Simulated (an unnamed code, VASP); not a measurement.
## Al3B2P in VASP and in the unnamed code

```
Al B P
1.0
     3.85822   -4.35755    0.00000
     3.85822    4.35755    0.00000
     0.00000    0.00000    3.63664
Al B P
3 2 1
Direct
  0.82741 0.17259 0.50000
  0.17259 0.82741 0.50000
  0.50000 0.50000 0.50000
  0.00000 0.50000 0.50000
  0.50000 0.00000 0.50000
  0.00000 0.00000 0.00000
```

Alike in both runs: functional PBE; k mesh 8 × 8 × 10; occupations gaussian, width 0.1 eV; no spin polarisation.

The unnamed code relaxed the structure, and its values are those at the end. VASP's run is a single point on that final structure, the one shown.

|  | VASP | unnamed code |
| --- | --- | --- |
| version | VASP 6.6.1 | unnamed code |
| potentials or method | VASP PAW PBE potentials, release 64 (Al, B, P) | scalar-relativistic, plane waves, PAW |
| plane-wave cutoff (eV) | 520 | 420 |
| valence electrons in the cell | 20 | 20 |

|  | VASP | unnamed code | unnamed code less VASP |
| --- | --- | --- | --- |
| gap on the k mesh at the Fermi level (eV) | none | none | - |
| pressure (GPa) | -0.1 | 0.0 | +0.05 |
| rms of the force components (eV/Å) | 0.003 | 0.000 | -0.0030 |

A gap of «none» marks a metal or a gap that the smearing closes.

Time and hardware:

- unnamed code: 77 s of wall time on 1 thread of an Arm Neoverse V1, started by `dft run input.yaml --threads 1 --pin off --max-ram 2560MiB --backend cpu --events-out ev --progress --plain --runs-dir out`.

Each time is that of a single run on a host shared with other jobs, which can slow it. The unnamed code's time covers its whole relaxation, of 4 steps. The unnamed code was a development build. These times show the scale of the cost.
